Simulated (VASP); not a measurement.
Here is a VASP 6.6.1 calculation.

The input INCAR:

```
SYSTEM = PC
  PREC = Accurate
  ENCUT = 600
  EDIFF = 1E-6
  ISMEAR = 0
  SIGMA = 0.2
  LREAL = .FALSE.
  LASPH = .TRUE.
  NELM = 120
  ALGO = Normal
  ISIF = 2
  LWAVE = .FALSE.
  LCHARG = .FALSE.
  GGA = PE
  NBANDS = 12
  GGA_COMPAT = .FALSE.
```

KPOINTS

```
Automatic mesh
0
G
  7 7 7
  0 0 0
```

File POSCAR:

```
PC
1.0
    1.4632078301      0.8447834328      3.1994521892
   -1.4632078301      0.8447834328      3.1994521892
    0.0000000000     -1.6895668710      3.1994521877
P C
1 1
Direct
    1.0287301863      1.0287301863      1.0287301863
    0.4268711537      0.4268711537      0.4268711537
```

Potentials or basis: VASP PAW PBE potentials, release 64 (P, C).

Run with:

```sh
$ cat potpaw_PBE.64/P/POTCAR potpaw_PBE.64/C/POTCAR > POTCAR
$ mpirun -np 1 vasp_std > vasp.out
```

(1) What does it give for the pressure?

(2) Predict the largest force.

Answers

(1) -0.5 GPa.

(2) 0.028 eV/Å.

Caveat: the k points lie up to 0.37 Å⁻¹ apart.

Run time: the PBE single point behind this (2 atoms in its input) needed 27 s (wall time) on one MPI rank of AMD EPYC 7R43 (Zen 3). The host was shared with other jobs, which can slow a run.
